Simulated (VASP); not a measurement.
# V4O in VASP: a series of runs

Runs on V4O. Level: PBE. Tasks: single point.

Program: VASP 6.6.1. These are calculated values, not measurements. Logs are shortened: lines on timing, memory, paths and dates and some standing lists are left out, and cuts for length are marked.

## (1) The cell of the first run

The cell holds a slab with vacuum, 5 atoms: a = 2.997 Å, b = 2.997 Å, c = 21.333 Å, α = 90.00°, β = 90.00°, γ = 90.00°.

## (2) Single point, PBE

Contents of INCAR:

```
ALGO     = Normal         # electronic algorithm
DIPOL    = 0.5 0.5 0.348
EDIFF    = 1E-7           # SCF threshold, eV
ENCUT    = 520            # plane-wave cutoff, eV
GGA      = PE             # functional
IDIPOL   = 3            
ISIF     = 2              # what is computed and relaxed
ISMEAR   = 0              # smearing method
LASPH    = T              # aspherical terms in the spheres
LCHARG   = F              # write CHGCAR
LDIPOL   = T            
LREAL    = F              # projectors in reciprocal space
LWAVE    = F              # write WAVECAR
NBANDS   = 37             # bands
NELM     = 100            # most SCF steps
PREC     = Accurate       # precision mode
SIGMA    = 0.1            # smearing width, eV
```

Contents of KPOINTS:

```
k-points
0
Gamma
  9 9 1
```

Contents of POSCAR:

```
V4O
1.0
    2.9971751491      0.0000000000      0.0000000000
    0.0000000000      2.9971751491      0.0000000000
    0.0000000000      0.0000000000     21.3333819395
V O
4 1
Direct
    0.5000000000      0.5000000000      0.1874995728
    0.0000000000      0.0000000000      0.2577457053
    0.5000000000      0.5000000000      0.3267158760
    0.0000000000      0.0000000000      0.3906263884
    0.2500000000      0.2500000000      0.5757822165
```

Potentials or basis: VASP PAW PBE potentials, release 64 (V_sv, O).

Run with:

```sh
$ cat potpaw_PBE.64/V_sv/POTCAR potpaw_PBE.64/O/POTCAR > POTCAR
$ mpirun -np 1 vasp_std > vasp.out
```

OUTCAR:

```text
EDIFF = 1E-7
   ENCUT = 520
   GGA = PE
   ISIF = 2
   ISMEAR = 0
   LASPH = T
   LREAL = F
   NELM = 100
   PREC = Accurate

 ion  position               nearest neighbor table
   1  0.500  0.500  0.187-   2 2.60   2 2.60   2 2.60   2 2.60
   2  0.000  0.000  0.258-   3 2.58   3 2.58   3 2.58   3 2.58   1 2.60   1 2.60   1 2.60   1 2.60
                             4 2.83
   3  0.500  0.500  0.327-   4 2.52   4 2.52   4 2.52   4 2.52   2 2.58   2 2.58   2 2.58   2 2.58

   4  0.000  0.000  0.391-   3 2.52   3 2.52   3 2.52   3 2.52   2 2.83
   5  0.250  0.250  0.576-

  LATTYP: Found a simple tetragonal cell.
 ALAT       =     2.9971751491
 C/A-ratio  =     7.1178295823

  Lattice vectors:

 A1 = (   2.9971751491,   0.0000000000,   0.0000000000)
 A2 = (   0.0000000000,   2.9971751491,   0.0000000000)
 A3 = (   0.0000000000,   0.0000000000,  21.3333819395)

Analysis of symmetry for initial positions (statically):
=====================================================================
 Subroutine PRICEL returns:
 Original cell was already a primitive cell.

 Routine SETGRP: Setting up the symmetry group for a
 simple tetragonal supercell.

 Subroutine GETGRP returns: Found  2 space group operations
 (whereof  2 operations were pure point group operations)
 out of a pool of 16 trial point group operations.

The static configuration has the point symmetry C_1h.

Analysis of symmetry for dynamics (positions and initial velocities):
=====================================================================
 Subroutine PRICEL returns:
 Original cell was already a primitive cell.

 Routine SETGRP: Setting up the symmetry group for a
 simple tetragonal supercell.

 Subroutine GETGRP returns: Found  2 space group operations
 (whereof  2 operations were pure point group operations)
 out of a pool of 16 trial point group operations.

The dynamic configuration has the point symmetry C_1h.

 Subroutine INISYM returns: Found  2 space group operations
 (whereof  2 operations are pure point group operations),
 and found     1 'primitive' translations

----------------------------------------------------------------------------------------

                                     Primitive cell

  volume of cell :     191.6390

  direct lattice vectors                    reciprocal lattice vectors
     2.997175149  0.000000000  0.000000000     0.333647501  0.000000000  0.000000000
     0.000000000  2.997175149  0.000000000     0.000000000  0.333647501  0.000000000
     0.000000000  0.000000000 21.333381940     0.000000000  0.000000000  0.046874893

  length of vectors
     2.997175149  2.997175149 21.333381940     0.333647501  0.333647501  0.046874893

  position of ions in fractional coordinates (direct lattice)
     0.500000000  0.500000000  0.187499573
     0.000000000  0.000000000  0.257745705
     0.500000000  0.500000000  0.326715876
     0.000000000  0.000000000  0.390626388
     0.250000000  0.250000000  0.575782217

  ion indices of the primitive-cell ions
   primitive index   ion index
                 1           1
                 2           2
                 3           3
                 4           4
                 5           5

----------------------------------------------------------------------------------------

 KPOINTS: k-points

Automatic generation of k-mesh.
 Grid dimensions read from file:
 generate k-points for:    9    9    1

 Generating k-lattice:

  Cartesian coordinates                     Fractional coordinates (reciprocal lattice)
     0.037071945  0.000000000  0.000000000     0.111111111  0.000000000  0.000000000
     0.000000000  0.037071945  0.000000000     0.000000000  0.111111111  0.000000000
     0.000000000  0.000000000  0.046874893     0.000000000  0.000000000  1.000000000

  Length of vectors
     0.037071945  0.037071945  0.046874893

  Shift w.r.t. Gamma in fractional coordinates (k-lattice)
     0.000000000  0.000000000  0.000000000

 Subroutine IBZKPT returns following result:
 ===========================================

 Found     25 irreducible k-points:

 Following reciprocal coordinates:
            Coordinates               Weight
  0.000000  0.000000  0.000000      1.000000
  0.111111  0.000000  0.000000      4.000000
  0.222222  0.000000  0.000000      4.000000
  0.333333  0.000000  0.000000      4.000000
  0.444444  0.000000  0.000000      4.000000
  0.111111  0.111111  0.000000      2.000000
[... 16 lines left out ...]
 -0.333333  0.444444  0.000000      4.000000
  0.444444  0.444444  0.000000      2.000000
   k-points           NKPTS =     25   k-points in BZ     NKDIM =     25   number of bands    NBANDS=     37
   number of dos      NEDOS =    301   number of ions     NIONS =      5
   total plane-waves  NPLWV =  92160
   dimension x,y,z NGX =    24 NGY =   24 NGZ =  160
   dimension x,y,z NGXF=    48 NGYF=   48 NGZF=  320
   ions per type =               4   1
   NGX,Y,Z   is equivalent  to a cutoff of  13.31, 13.31, 12.47 a.u.
   NGXF,Y,Z  is equivalent  to a cutoff of  26.62, 26.62, 24.94 a.u.
 SYSTEM =  unknown system
   PREC   = accura    normal or accurate (medium, high low for compatibility)
   ISTART =      0    job   : 0-new  1-cont  2-samecut
   ICHARG =      2    charge: 1-file 2-atom 10-const
   ISPIN  =      1    spin polarized calculation?
   LNONCOLLINEAR =      F non collinear calculations
   LSORBIT =      F    spin-orbit coupling
   LASPH  =      T    aspherical Exc in radial PAW
   ENCUT  =  520.0 eV  38.22 Ry    6.18 a.u.   5.57  5.57 39.67*2*pi/ulx,y,z
   NELM   =    100;   NELMIN=  2; NELMDL= -5     # of ELM steps
   EDIFF  = 0.1E-06   stopping-criterion for ELM
   LREAL  =      F    real-space projection
   EDIFFG = 0.1E-05   stopping-criterion for IOM
   NSW    =      0    number of steps for IOM
   IBRION =     -1    ionic relax: 0-MD 1-quasi-New 2-CG
   NFREE  =      0    steps in history (QN), initial steepest desc. (CG)
   ISIF   =      2    stress and relaxation
   ISYM   =      2    0-nonsym 1-usesym 2-fastsym
   POTIM  = 0.5000    time-step for ionic-motion
   TEBEG  =    0.0;   TEEND  =   0.0 temperature during run
   PSTRESS=    0.0 pullay stress
   NELECT =      58.0000    total number of electrons
   NUPDOWN=      -1.0000    fix difference up-down
   EMIN   =  10.00;   EMAX   =-10.00  energy-range for DOS
   EFERMI =   0.00;   METHOD = LEGACY
   ISMEAR =     0;   SIGMA  =   0.10  broadening in eV -4-tet -1-fermi 0-gaus
   EFERMI_NEDOS =   21; number of points for ismear=-14 and -15
   IALGO  =     38    algorithm
   IMIX   =      4    mixing-type and parameters
     AMIX     =   0.40;   BMIX     =  1.00
     AMIX_MAG =   1.60;   BMIX_MAG =  1.00
  volume/ion in A,a.u.               =      38.33       258.65
  Fermi-wavevector in a.u.,A,eV,Ry     =   1.099148  2.077089 16.437557  1.208126
  Thomas-Fermi vector in A             =   2.235538
   LORBIT       =      0    0 simple, 1 ext, 2 COOP (PROOUT), +10 PAW based schemes
   GGA     = PE    functional components
   LHFCALC =     F    Hartree Fock is set to
   AEXX    =    0.0000 exact exchange contribution
   IVDW    =     0    specifies the selected vdW correction
   LEPSILON=     F    determine dielectric tensor
   LRPA    =     F    only Hartree local field effects (RPA)
 non-spin polarized calculation
 Gauss-broadening in eV      SIGMA  =   0.10
  energy-cutoff  :      520.00
  volume of cell :      191.64
 maximum number of plane-waves:      5215
 NGX is ok and might be reduce to    24
   NGX = 11   NGY = 11   NGZ = 79

 dipolmoment           0.000000      0.000000     -0.008781 electrons x Angstroem

 number of electron      57.9999986 magnetization

 dipolmoment           0.000000      0.000000      0.272295 electrons x Angstroem

 Free energy of the ion-electron system (eV)
  ---------------------------------------------------
  ext. energy  EPLUGINS =         0.00000000
  ---------------------------------------------------
  free energy    TOTEN  =       -34.38479264 eV

  energy without entropy =      -34.32495911  energy(sigma->0) =      -34.35487588

 E-fermi :  -1.2790     XC(G=0):  -5.5437

 val. band max:       -1.2831448075   @ k =   0.0000   0.0000   0.0000
 cond. band min:      -1.2753164662   @ k =   0.1111   0.0000   0.0000
 fundamental gap:      0.0078283413
 Fermi energy:        -1.2789834034

 k-point     1 :       0.0000    0.0000    0.0000
  band No.  band energies     occupation
      1     -65.6077      2.00000
      2     -65.5741      2.00000
      3     -65.1677      2.00000
      4     -64.9365      2.00000
      5     -39.5540      2.00000
      6     -39.5008      2.00000
[... 29 lines left out ...]
     36      -0.1970      0.00000
     37      -0.1967      0.00000

 k-point     2 :       0.1111    0.0000    0.0000
  band No.  band energies     occupation
      1     -65.6040      2.00000
      2     -65.5698      2.00000
      3     -65.1645      2.00000
      4     -64.9407      2.00000
      5     -39.5677      2.00000
      6     -39.5012      2.00000
[... 29 lines left out ...]
     36       0.1249      0.00000
     37       0.2139      0.00000

 k-point     3 :       0.2222    0.0000    0.0000
  band No.  band energies     occupation
      1     -65.5947      2.00000
      2     -65.5587      2.00000
      3     -65.1555      2.00000
      4     -64.9522      2.00000
      5     -39.6002      2.00000
      6     -39.5134      2.00000
[... 29 lines left out ...]
     36       0.3608      0.00000
     37       0.4222      0.00000

 k-point     4 :       0.3333    0.0000    0.0000
  band No.  band energies     occupation
      1     -65.5843      2.00000
      2     -65.5458      2.00000
      3     -65.1432      2.00000
      4     -64.9674      2.00000
      5     -39.6361      2.00000
      6     -39.5742      2.00000
[... 29 lines left out ...]
     36       0.3693      0.00000
     37       0.4818      0.00000
[... 683 lines left out ...]
      1     -65.5659      2.00000
      2     -65.5250      2.00000
      3     -65.1208      2.00000
      4     -64.9685      2.00000
      5     -39.5972      2.00000
      6     -39.5817      2.00000
[... 29 lines left out ...]
     36       0.4385      0.00000
     37       0.9071      0.00000

 k-point    23 :      -0.3333    0.4444    0.0000
  band No.  band energies     occupation
      1     -65.5659      2.00000
      2     -65.5250      2.00000
      3     -65.1208      2.00000
      4     -64.9685      2.00000
      5     -39.5970      2.00000
      6     -39.5819      2.00000
[... 29 lines left out ...]
     36       0.4382      0.00000
     37       0.9066      0.00000

 k-point    24 :       0.4444    0.4444    0.0000
  band No.  band energies     occupation
      1     -65.5625      2.00000
      2     -65.5215      2.00000
      3     -65.1171      2.00000
      4     -64.9653      2.00000
      5     -39.6222      2.00000
      6     -39.6167      2.00000
[... 29 lines left out ...]
     36       1.0097      0.00000
     37       1.0198      0.00000

 [... further k-points ...]

------------------------ aborting loop because EDIFF is reached ----------------------------------------

 vacuum level on the upper side and lower side of the slab       (xc-potential included)         2.514        -2.863

  FORCE on cell =-STRESS in cart. coord.  units (eV):
  Direction    XX          YY          ZZ          XY          YZ          ZX
  --------------------------------------------------------------------------------------
  -------------------------------------------------------------------------------------
  Total       -5.1393920     -5.1393920     -2.2913651      0.0025796     -0.0244480     -0.0244480
  in kB      -42.9673304    -42.9673304    -19.1567098      0.0215668     -0.2043952     -0.2043948
  external PRESSURE =     -35.0304569 kB  Pullay stress =       0.0000000 kB

 VOLUME and BASIS-vectors are now :
 -----------------------------------------------------------------------------
  energy-cutoff  :      520.00
  volume of cell :      191.64
      direct lattice vectors                 reciprocal lattice vectors
     2.997175149  0.000000000  0.000000000     0.333647501  0.000000000  0.000000000
     0.000000000  2.997175149  0.000000000     0.000000000  0.333647501  0.000000000
     0.000000000  0.000000000 21.333381940     0.000000000  0.000000000  0.046874893

 POSITION                                       TOTAL-FORCE (eV/Angst)
 -----------------------------------------------------------------------------------
      1.49859      1.49859      4.00000         0.000255      0.000255      0.546925
      0.00000      0.00000      5.49859        -0.001490     -0.001490     -0.574921
      1.49859      1.49859      6.96995        -0.004992     -0.004992     -0.077046
      0.00000      0.00000      8.33338         0.014918      0.014918      0.521308
      0.74929      0.74929     12.28338        -0.008691     -0.008691     -0.416266
 -----------------------------------------------------------------------------------
    total drift:                                0.000002      0.000002      0.001126

  FREE ENERGIE OF THE ION-ELECTRON SYSTEM (eV)
  ---------------------------------------------------
  free  energy   TOTEN  =       -34.3847926363 eV

  energy  without entropy=      -34.3249591150  energy(sigma->0) =      -34.35487588

 vacuum level on the upper side and lower side of the slab         7.992         2.481
```

It took 10 min on 1 thread of Oxide Virtual Turin-like, shared host; peak memory 0.34 GiB.

What came out:

| Quantity | Value |
| --- | --- |
| Free energy | -34.3848 eV |
| Largest force | 0.575 eV/Å |
| Band gap on the k mesh | zero (bands 29 and 30 overlap by 0.29 eV) |

Forces in eV/Å, atoms in the order of the input:
```
V    0.000  0.000  0.547
V   -0.001 -0.001 -0.575
V   -0.005 -0.005 -0.077
V    0.015  0.015  0.521
O   -0.009 -0.009 -0.416
```

Caveat: the run has no spin polarisation. With open d or f shells a metallic result of PBE can be an artefact of self-interaction; +U or a hybrid may open a gap.

## (3) Single point, PBE

INCAR: that of step 2 with these lines changed.

```diff
@@ -1,4 +1,4 @@
 ALGO     = Normal         # electronic algorithm
-DIPOL    = 0.5 0.5 0.348
-EDIFF    = 1E-7           # SCF threshold, eV
+DIPOL    = 0.5 0.5 0.333
+EDIFF    = 1E-6           # SCF threshold, eV
 ENCUT    = 520            # plane-wave cutoff, eV
@@ -14,3 +14,3 @@
 NBANDS   = 37             # bands
-NELM     = 100            # most SCF steps
+NELM     = 60             # most SCF steps
 PREC     = Accurate       # precision mode
```

KPOINTS is that of step 2.

POSCAR: that of step 2 with these lines changed.

```diff
@@ -12,2 +12,2 @@
     0.0000000000      0.0000000000      0.3906263884
-    0.2500000000      0.2500000000      0.5757822165
+    0.3750000000      0.3750000000      0.5007823874
```

Potentials or basis: VASP PAW PBE potentials, release 64 (V_sv, O).

Run with:

```sh
$ cat potpaw_PBE.64/V_sv/POTCAR potpaw_PBE.64/O/POTCAR > POTCAR
$ mpirun -np 1 vasp_std > vasp.out
```

Wall time 9.2 min (1 thread of Oxide Virtual Turin-like, shared host); peak memory 0.33 GiB.

Results (log left out):

- Free energy: -36.2646 eV
- Largest force: 3.146 eV/Å
- Band gap on the k mesh: zero (bands 29 and 30 overlap by 0.34 eV)

Forces in eV/Å, atoms in the order of the input:
```
V    0.010  0.010  0.607
V   -0.001 -0.001 -0.602
V   -0.079 -0.079 -0.594
V    0.384  0.384  3.099
O   -0.313 -0.313 -2.509
```

Levels at points of the mesh, in eV from the Fermi level:
```csv
k point,band 26,band 27,band 28,band 29,band 30,band 31,band 32,band 33
"(0.00, 0.00, 0.00)",-0.01,0.13,0.15,0.15,0.21,0.21,0.37,0.40
```

Caveat: the run has no spin polarisation. With open d or f shells a metallic result of PBE can be an artefact of self-interaction; +U or a hybrid may open a gap.

## (4) Single point, PBE

Contents of INCAR:

```
  ALGO = Normal
  DIPOL = 0.5 0.5 0.328
  EDIFF = 1E-7
  ENCUT = 520
  GGA = PE
  IDIPOL = 3
  ISIF = 2
  ISMEAR = 0
  LASPH = T
  LCHARG = F
  LDIPOL = T
  LREAL = F
  LWAVE = F
  NBANDS = 37
  NELM = 60
  PREC = Accurate
  SIGMA = 0.1
```

KPOINTS is that of step 3.

POSCAR: that of step 3 with these lines changed.

```diff
@@ -12,2 +12,2 @@
     0.0000000000      0.0000000000      0.3906263884
-    0.3750000000      0.3750000000      0.5007823874
+    0.1250000000      0.1250000000      0.4778136898
```

Run with:

```sh
$ cat potpaw_PBE.64/V_sv/POTCAR potpaw_PBE.64/O/POTCAR > POTCAR
$ mpirun -np 1 vasp_std > vasp.out
```

It took 12 min on 1 thread of Oxide Virtual Turin-like, shared host; peak memory 0.33 GiB.

The run converged. Its results:

```
Free energy            : -39.1988 eV
Largest force          : 7.204 eV/Å
Band gap on the k mesh : zero (bands 29 and 30 overlap by 0.60 eV)
```

Forces on the atoms (eV/Å):
```
V    0.017  0.017  0.827
V    0.013  0.013 -1.003
V   -0.180 -0.180 -1.406
V    0.875  0.875  7.096
O   -0.725 -0.725 -5.514
```

Levels at points of the mesh, in eV from the Fermi level:
```
           k point  band 26  band 27  band 28  band 29  band 30  band 31  band 32  band 33
(0.00, 0.00, 0.00)    -0.16    -0.03     0.20     0.21     0.21     0.32     0.67     0.71
```

Caveat: the run has no spin polarisation. With open d or f shells a metallic result of PBE can be an artefact of self-interaction; +U or a hybrid may open a gap.

## (5) Single point, PBE

Contents of INCAR:

```
  PREC = Accurate
  ENCUT = 520
  EDIFF = 1E-7
  ISMEAR = 0
  SIGMA = 0.1
  LREAL = F
  LASPH = T
  NELM = 60
  ALGO = Normal
  ISIF = 2
  LWAVE = F
  LCHARG = F
  LDIPOL = T
  IDIPOL = 3
  DIPOL = 0.5 0.5 0.336
  GGA = PE
  NBANDS = 37
```

Contents of KPOINTS:

```
regular mesh
0
Gamma
  9 9 1
```

POSCAR: that of step 4 with these lines changed.

```diff
@@ -12,2 +12,2 @@
     0.0000000000      0.0000000000      0.3906263884
-    0.1250000000      0.1250000000      0.4778136898
+    0.1250000000      0.1250000000      0.5195323447
```

Run with:

```sh
$ cat potpaw_PBE.64/V_sv/POTCAR potpaw_PBE.64/O/POTCAR > POTCAR
$ mpirun -np 1 vasp_std > vasp.out
```

It took 9.8 min on 1 thread of Oxide Virtual Turin-like, shared host; peak memory 0.33 GiB.

Results (log left out):

| Property | Result |
| --- | --- |
| Free energy | -35.7231 eV |
| Largest force | 2.879 eV/Å |
| Band gap on the k mesh | zero (bands 29 and 30 overlap by 0.60 eV) |

Forces in eV/Å, atoms in the order of the input:
```
V   -0.003 -0.003  0.594
V    0.014  0.014 -0.704
V   -0.069 -0.069 -0.524
V    0.193  0.193  2.866
O   -0.135 -0.135 -2.232
```

Levels at points of the mesh, in eV from the Fermi level:
```tsv
k point	band 27	band 28	band 29	band 30	band 31	band 32
(0.00, 0.00, 0.00)	0.16	0.16	0.21	0.22	0.23	0.36
```

Caveat: the run has no spin polarisation. With open d or f shells a metallic result of PBE can be an artefact of self-interaction; +U or a hybrid may open a gap.

## (6) The runs side by side

| cell | gap on the mesh (eV) | largest force (eV/Å) |
| --- | --- | --- |
| as given, atomic positions A | none | 0.57 |
| as given, atomic positions B | none | 3.15 |
| as given, atomic positions C | none | 7.20 |
| as given, atomic positions D | none | 2.88 |

Alike in all rows: task single point; level PBE; potentials or basis VASP PAW PBE potentials, release 64 (V_sv, O); no spin polarisation; k mesh 9 × 9 × 1; cutoff (eV) 520; smearing gaussian 0.1 eV.

Caveats: the run has no spin polarisation.

Absolute energies hang on the potentials; compare differences alone.
